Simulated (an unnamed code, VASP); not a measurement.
## Tl: VASP beside the unnamed code

```
Tl
1.0
    -1.98535    1.98535    1.98535
     1.98535   -1.98535    1.98535
     1.98535    1.98535   -1.98535
Tl
1
Direct
  0.00000 0.00000 0.00000
```

Alike in both runs: task single point; functional r2SCAN; k mesh 13 × 13 × 13; occupations fermi-dirac, width 0.1 eV; no spin polarisation.

```csv
,VASP,unnamed code
version,VASP 6.6.1,unnamed code
potentials or method,"VASP PAW PBE potentials, release 64 (Tl_d)","plane waves (500 eV) with PAW, scalar-relativistic"
plane-wave cutoff (eV),520,500
valence electrons in the cell,13,13
```

|  | VASP | unnamed code | unnamed code less VASP |
| --- | --- | --- | --- |
| pressure (GPa) | -1.1 | -1.1 | +0.03 |

VASP's potentials were made for PBE, not for r2SCAN.

Spin-orbit coupling is off throughout.

Cost of the runs:

- unnamed code: 7.5 s of wall time on 1 thread of an Intel Xeon Platinum 8259CL (Skylake/Cascade Lake), started by `dft run input.yaml --threads 1 --pin off --max-ram 3584MiB --backend cpu --events-out ev --progress --plain --runs-dir out`.

Each time is that of a single run on a shared host, so it is rough. A time includes anything else that the run computed. The unnamed code was a development build.
